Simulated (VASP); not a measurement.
Wanted: the native input for a VASP 6.6.1 run.

- Task: single point
- Functional: PBEsol
- Potentials or basis: VASP PAW PBE potentials, release 64 (B, N, O)
- Cutoff: 520 eV
- k mesh: 2 × 2 × 3
- Occupations: fermi-dirac, width 0.02 eV
- Spin: no spin polarisation
- Dipole correction: no
- Further INCAR settings: ALGO = Normal; EDIFF = 1e-06; NBANDS = 43

The structure of B8N6O (a cell with a defect) lies in POSCAR:

```
B8N6O
1.0
   -2.5360000000     -4.3924810000      0.0000000000
    3.8040000000     -2.1962400000      0.0000000000
    0.0000000000      0.0000000000      4.1990000000
B N O
8 6 1
Direct
    0.4922768658      0.6577119168      0.0049395094
    0.5102731376      0.2983248362      0.5220552513
    0.2564552866      0.1641473730      0.0309816623
    0.2386089700      0.7806636036      0.5233622291
   -0.0238347807      0.6997258139     -0.0127854251
    0.0973741776      0.3991106505      0.5596944511
    0.7642344602      0.1414333835     -0.0304041438
    0.6798725216      0.8993797883      0.4808366278
    0.4952909907      0.6522915227      0.3717892355
    0.5057007767      0.3236995714      0.8998725887
    0.2488491226      0.1552143467      0.4009159324
    0.2447665927      0.8331204204      0.8938552036
    0.0052001847      0.3435714165      0.9036939748
    0.7331273730      0.8311614138      0.8221621815
   -0.1064439659      0.9079545485      0.2659557037
```

The input as run:

INCAR

```
SYSTEM = B8N6O
PREC     = Accurate       ! precision mode
ENCUT    = 520            ! plane-wave cutoff, eV
EDIFF    = 1E-6           ! SCF threshold, eV
ISMEAR   = -1             ! smearing method
SIGMA    = 0.02           ! smearing width, eV
LREAL    = .FALSE.        ! projectors in reciprocal space
LASPH    = .TRUE.         ! aspherical terms in the spheres
NELM     = 120            ! most SCF steps
ALGO     = Normal         ! electronic algorithm
ISIF     = 2              ! what is computed and relaxed
LWAVE    = .FALSE.        ! write WAVECAR
LCHARG   = .FALSE.        ! write CHGCAR
GGA      = PS             ! functional
NBANDS   = 43             ! bands
GGA_COMPAT= .FALSE.
```

KPOINTS

```
Automatic mesh
0
G
  2 2 3
  0 0 0
```

Potentials or basis: VASP PAW PBE potentials, release 64 (B, N, O).

Run with:

```bash
$ cat potpaw_PBE.64/B/POTCAR potpaw_PBE.64/N/POTCAR potpaw_PBE.64/O/POTCAR > POTCAR
$ mpirun -np 1 vasp_std > vasp.out
```

Results of the run:

* Pressure: 11.2 GPa
* Largest force: 0.066 eV/Å
* Band gap on the k mesh: 1.30 eV

Caveat: the k points lie up to 0.72 Å⁻¹ apart; the PAW data sets were made with another functional, which shifts forces and pressure a little.

Wall time 36 s on 1 thread of Intel Xeon 8481C (shared host), peak memory 0.2 GiB.
